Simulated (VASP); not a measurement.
# MoS2 (R3m) in VASP: single point with PBE

Aim: the single point of MoS2 with PBE.

Everything below comes from runs of VASP 6.6.1. Logs are shortened: lines on timing, memory, paths and dates and some standing lists are left out, and cuts for length are marked.

### Step 1. The cell of the first run

It takes space group R3m (No. 160, trigonal). Conventional cell: a = 3.160 Å, b = 3.160 Å, c = 18.450 Å, α = 90.00°, β = 90.00°, γ = 120.00°. Mo (site symmetry 3m) has 6 S at 2.39 Å and 6 Mo at 3.16 Å within 3.2 Å. Within 3.2 Å of S (site symmetry 3m) lie 3 Mo at 2.39 Å and 7 S at 3.08 to 3.16 Å. Within 3.2 Å of S (site symmetry 3m) lie 3 Mo at 2.39 Å and 7 S at 3.08 to 3.16 Å.

### Step 2. Single point, PBE

Contents of INCAR:

```
PREC = Accurate
ENCUT = 500
EDIFF = 1E-6
ISMEAR = 1
SIGMA = 0.15
LREAL = False
LASPH = True
NELM = 120
ALGO = Normal
ISIF = 2
LWAVE = False
LCHARG = False
GGA = PE
NBANDS = 20
GGA_COMPAT = False
```

Contents of KPOINTS:

```
Automatic mesh
0
Gamma
  8 8 8
```

Contents of POSCAR:

```
MoS2
1.0
    1.5800000000      0.9122130000      6.1500000000
   -1.5800000000      0.9122130000      6.1500000000
    0.0000000000     -1.8244270000      6.1500000000
Mo S
1 2
Direct
    0.0000000000      0.0000000000      0.0000000000
    0.2500000000      0.2500000000      0.2500000000
    0.4170000000      0.4170000000      0.4170000000
```

Potentials or basis: VASP PAW PBE potentials, release 64 (Mo_sv, S).

On the command line:

```
> cat potpaw_PBE.64/Mo_sv/POTCAR potpaw_PBE.64/S/POTCAR > POTCAR
> mpirun -np 1 vasp_std > vasp.out
```

OUTCAR:

```text
PREC = Accurate
   ENCUT = 500
   EDIFF = 1E-6
   ISMEAR = 1
   LREAL = False
   LASPH = True
   NELM = 120
   ISIF = 2
   GGA = PE

 ion  position               nearest neighbor table
   1  0.000  0.000  0.000-   2 2.39   2 2.39   2 2.39   3 2.39   3 2.39   3 2.39
   2  0.250  0.250  0.250-   1 2.39   1 2.39   1 2.39
   3  0.417  0.417  0.417-   1 2.39   1 2.39   1 2.39

  LATTYP: Found a trigonal (rhomboedric) cell.
 ALAT       =     6.4149070576
 COS(alpha) =     0.8786713312

  Lattice vectors:

 A1 = (   1.5800000000,   0.9122130000,   6.1500000000)
 A2 = (  -1.5800000000,   0.9122130000,   6.1500000000)
 A3 = (   0.0000000000,  -1.8244270000,   6.1500000000)

Analysis of symmetry for initial positions (statically):
=====================================================================
 Subroutine PRICEL returns:
 Original cell was already a primitive cell.

 Routine SETGRP: Setting up the symmetry group for a
 trigonal (rhombohedral) supercell.

 Subroutine GETGRP returns: Found  6 space group operations
 (whereof  6 operations were pure point group operations)
 out of a pool of 12 trial point group operations.

The static configuration has the point symmetry C_3v.

Analysis of symmetry for dynamics (positions and initial velocities):
=====================================================================
 Subroutine PRICEL returns:
 Original cell was already a primitive cell.

 Routine SETGRP: Setting up the symmetry group for a
 trigonal (rhombohedral) supercell.

 Subroutine GETGRP returns: Found  6 space group operations
 (whereof  6 operations were pure point group operations)
 out of a pool of 12 trial point group operations.

The dynamic configuration has the point symmetry C_3v.

 Subroutine INISYM returns: Found  6 space group operations
 (whereof  6 operations are pure point group operations),
 and found     1 'primitive' translations

----------------------------------------------------------------------------------------

                                     Primitive cell

  volume of cell :      53.1839

  direct lattice vectors                    reciprocal lattice vectors
     1.580000000  0.912213000  6.150000000     0.316455696  0.182705800  0.054200552
    -1.580000000  0.912213000  6.150000000    -0.316455696  0.182705800  0.054200552
     0.000000000 -1.824427000  6.150000000     0.000000000 -0.365411600  0.054200522

  length of vectors
     6.414907058  6.414907058  6.414907161     0.369409416  0.369409416  0.369409439

  position of ions in fractional coordinates (direct lattice)
     0.000000000  0.000000000  0.000000000
     0.250000000  0.250000000  0.250000000
     0.417000000  0.417000000  0.417000000

  ion indices of the primitive-cell ions
   primitive index   ion index
                 1           1
                 2           2
                 3           3

----------------------------------------------------------------------------------------

 KPOINTS: Automatic mesh

Automatic generation of k-mesh.
 Grid dimensions read from file:
 generate k-points for:    8    8    8

 Generating k-lattice:

  Cartesian coordinates                     Fractional coordinates (reciprocal lattice)
     0.039556962  0.022838225  0.006775069     0.125000000 -0.000000000  0.000000000
    -0.039556962  0.022838225  0.006775069    -0.000000000  0.125000000  0.000000000
     0.000000000 -0.045676450  0.006775065     0.000000000  0.000000000  0.125000000

  Length of vectors
     0.046176177  0.046176177  0.046176180

  Shift w.r.t. Gamma in fractional coordinates (k-lattice)
     0.000000000  0.000000000  0.000000000

 Subroutine IBZKPT returns following result:
 ===========================================

 Found     65 irreducible k-points:

 Following reciprocal coordinates:
            Coordinates               Weight
  0.000000  0.000000  0.000000      1.000000
  0.125000  0.000000  0.000000      6.000000
  0.250000  0.000000  0.000000      6.000000
  0.375000  0.000000  0.000000      6.000000
  0.500000  0.000000  0.000000      3.000000
  0.125000  0.125000  0.000000      6.000000
[... 16 lines left out ...]
  0.250000  0.125000  0.125000      6.000000
  0.375000  0.125000  0.125000      6.000000
 [... further k-points ...]
   k-points           NKPTS =     65   k-points in BZ     NKDIM =     65   number of bands    NBANDS=     20
   number of dos      NEDOS =    301   number of ions     NIONS =      3
   total plane-waves  NPLWV = 110592
   dimension x,y,z NGX =    48 NGY =   48 NGZ =   48
   dimension x,y,z NGXF=    96 NGYF=   96 NGZF=   96
   ions per type =               1   2
   NGX,Y,Z   is equivalent  to a cutoff of  12.44, 12.44, 12.44 a.u.
   NGXF,Y,Z  is equivalent  to a cutoff of  24.88, 24.88, 24.88 a.u.
 SYSTEM =  unknown system
   PREC   = accura    normal or accurate (medium, high low for compatibility)
   ISTART =      0    job   : 0-new  1-cont  2-samecut
   ICHARG =      2    charge: 1-file 2-atom 10-const
   ISPIN  =      1    spin polarized calculation?
   LNONCOLLINEAR =      F non collinear calculations
   LSORBIT =      F    spin-orbit coupling
   LASPH  =      T    aspherical Exc in radial PAW
   ENCUT  =  500.0 eV  36.75 Ry    6.06 a.u.  11.70 11.70 11.70*2*pi/ulx,y,z
   NELM   =    120;   NELMIN=  2; NELMDL= -5     # of ELM steps
   EDIFF  = 0.1E-05   stopping-criterion for ELM
   LREAL  =      F    real-space projection
   EDIFFG = 0.1E-04   stopping-criterion for IOM
   NSW    =      0    number of steps for IOM
   IBRION =     -1    ionic relax: 0-MD 1-quasi-New 2-CG
   NFREE  =      0    steps in history (QN), initial steepest desc. (CG)
   ISIF   =      2    stress and relaxation
   ISYM   =      2    0-nonsym 1-usesym 2-fastsym
   POTIM  = 0.5000    time-step for ionic-motion
   TEBEG  =    0.0;   TEEND  =   0.0 temperature during run
   PSTRESS=    0.0 pullay stress
   NELECT =      26.0000    total number of electrons
   NUPDOWN=      -1.0000    fix difference up-down
   EMIN   =  10.00;   EMAX   =-10.00  energy-range for DOS
   EFERMI =   0.00;   METHOD = LEGACY
   ISMEAR =     1;   SIGMA  =   0.15  broadening in eV -4-tet -1-fermi 0-gaus
   EFERMI_NEDOS =   21; number of points for ismear=-14 and -15
   IALGO  =     38    algorithm
   IMIX   =      4    mixing-type and parameters
     AMIX     =   0.40;   BMIX     =  1.00
     AMIX_MAG =   1.60;   BMIX_MAG =  1.00
  volume/ion in A,a.u.               =      17.73       119.63
  Fermi-wavevector in a.u.,A,eV,Ry     =   1.289652  2.437090 22.629253  1.663203
  Thomas-Fermi vector in A             =   2.421532
   LORBIT       =      0    0 simple, 1 ext, 2 COOP (PROOUT), +10 PAW based schemes
   GGA     = PE    functional components
   LHFCALC =     F    Hartree Fock is set to
   AEXX    =    0.0000 exact exchange contribution
   IVDW    =     0    specifies the selected vdW correction
   LEPSILON=     F    determine dielectric tensor
   LRPA    =     F    only Hartree local field effects (RPA)
 non-spin polarized calculation
 Methfessel and Paxton  Order N= 1 SIGMA  =   0.15
  energy-cutoff  :      500.00
  volume of cell :       53.18
 maximum number of plane-waves:      1363
   NGX = 23   NGY = 23   NGZ = 23

 number of electron      25.9999998 magnetization

 Free energy of the ion-electron system (eV)
  ---------------------------------------------------
  ext. energy  EPLUGINS =         0.00000000
  ---------------------------------------------------
  free energy    TOTEN  =       -21.78918778 eV

  energy without entropy =      -21.78924916  energy(sigma->0) =      -21.78920824

 E-fermi :   7.7506     XC(G=0): -10.8263

 val. band max:        7.6560504672   @ k =   0.5000   0.5000   0.5000
 cond. band min:       8.6965354954   @ k =  -0.2500   0.1250  -0.0000
 fundamental gap:      1.0404850283
 Fermi energy:         7.7506384946

 k-point     1 :       0.0000    0.0000    0.0000
  band No.  band energies     occupation
      1     -53.9099      2.00000
      2     -28.0758      2.00000
      3     -27.8482      2.00000
      4     -27.8482      2.00000
      5      -7.4610      2.00000
      6      -5.7412      2.00000
[... 12 lines left out ...]
     19      15.7987      0.00000
     20      16.1582      0.00000

 k-point     2 :       0.1250    0.0000    0.0000
  band No.  band energies     occupation
      1     -53.9038      2.00000
      2     -28.0637      2.00000
      3     -27.9093      2.00000
      4     -27.8620      2.00000
      5      -7.2205      2.00000
      6      -5.6689      2.00000
[... 12 lines left out ...]
     19      16.2187      0.00000
     20      16.6850      0.00000

 k-point     3 :       0.2500    0.0000    0.0000
  band No.  band energies     occupation
      1     -53.8891      2.00000
      2     -28.0543      2.00000
      3     -28.0344      2.00000
      4     -27.8953      2.00000
      5      -6.5823      2.00000
      6      -5.4777      2.00000
[... 12 lines left out ...]
     19      15.9189      0.00000
     20      16.6053      0.00000

 k-point     4 :       0.3750    0.0000    0.0000
  band No.  band energies     occupation
      1     -53.8743      2.00000
      2     -28.1961      2.00000
      3     -28.0050      2.00000
      4     -27.9282      2.00000
      5      -5.8197      2.00000
      6      -5.2587      2.00000
[... 12 lines left out ...]
     19      14.7642      0.00000
     20      15.2626      0.00000

 k-point     5 :       0.5000    0.0000    0.0000
  band No.  band energies     occupation
      1     -53.8682      2.00000
      2     -28.2539      2.00000
      3     -27.9928      2.00000
      4     -27.9418      2.00000
      5      -5.4397      2.00000
      6      -5.1622      2.00000
[... 12 lines left out ...]
     19      14.4823      0.00000
     20      15.1084      0.00000
[... 353 lines left out ...]
      6      -5.2665      2.00000
[... 12 lines left out ...]
     19      14.8850      0.00000
     20      15.6381      0.00000

 k-point    22 :       0.1250    0.1250    0.1250
  band No.  band energies     occupation
      1     -53.9099      2.00000
      2     -28.0758      2.00000
      3     -27.8482      2.00000
      4     -27.8482      2.00000
      5      -7.4318      2.00000
      6      -5.7971      2.00000
[... 12 lines left out ...]
     19      15.8641      0.00000
     20      16.3123      0.00000

 k-point    23 :       0.2500    0.1250    0.1250
  band No.  band energies     occupation
      1     -53.9038      2.00000
      2     -28.0637      2.00000
      3     -27.9093      2.00000
      4     -27.8620      2.00000
      5      -7.1742      2.00000
      6      -5.7508      2.00000
[... 12 lines left out ...]
     19      16.3789      0.00000
     20      16.7601      0.00000

 k-point    24 :       0.3750    0.1250    0.1250
  band No.  band energies     occupation
      1     -53.8891      2.00000
      2     -28.0543      2.00000
      3     -28.0345      2.00000
      4     -27.8953      2.00000
      5      -6.5278      2.00000
      6      -5.5582      2.00000
[... 12 lines left out ...]
     19      16.1498      0.00000
     20      16.3396      0.00000

 [... further k-points ...]
[... 5 lines left out ...]
  --------------------------------------------------------------------------------------
  -------------------------------------------------------------------------------------
  Total        1.4728475      1.4728472      2.2487789      0.0000000     -0.0000001      0.0000000
  in kB       44.3699052     44.3698962     67.7450338      0.0000000     -0.0000037      0.0000000
  external PRESSURE =      52.1616117 kB  Pullay stress =       0.0000000 kB

 VOLUME and BASIS-vectors are now :
 -----------------------------------------------------------------------------
  energy-cutoff  :      500.00
  volume of cell :       53.18
      direct lattice vectors                 reciprocal lattice vectors
     1.580000000  0.912213000  6.150000000     0.316455696  0.182705800  0.054200552
    -1.580000000  0.912213000  6.150000000    -0.316455696  0.182705800  0.054200552
     0.000000000 -1.824427000  6.150000000     0.000000000 -0.365411600  0.054200522

 POSITION                                       TOTAL-FORCE (eV/Angst)
 -----------------------------------------------------------------------------------
      0.00000      0.00000      0.00000         0.000000     -0.000000      0.086720
      0.00000     -0.00000      4.61250         0.000000      0.000000     -0.506809
      0.00000     -0.00000      7.69365         0.000000     -0.000000      0.420089
 -----------------------------------------------------------------------------------
    total drift:                                0.000000     -0.000003      0.000071

  FREE ENERGIE OF THE ION-ELECTRON SYSTEM (eV)
  ---------------------------------------------------
  free  energy   TOTEN  =       -21.7891877829 eV

  energy  without entropy=      -21.7892491597  energy(sigma->0) =      -21.78920824
```

Wall time 5.3 min (1 thread of Intel Xeon 8481C, shared host); peak memory 0.34 GiB.

What came out:

```
Free energy            : -21.7892 eV
Pressure               : 5.2 GPa
Largest force          : 0.507 eV/Å
Band gap on the k mesh : 1.04 eV (least direct gap 2.03 eV)
```

Forces in eV/Å, atoms in the order of the input:
```
Mo   0.000  0.000  0.087
S    0.000  0.000 -0.507
S    0.000  0.000  0.420
```

Caveat: the cell stands under pressure.
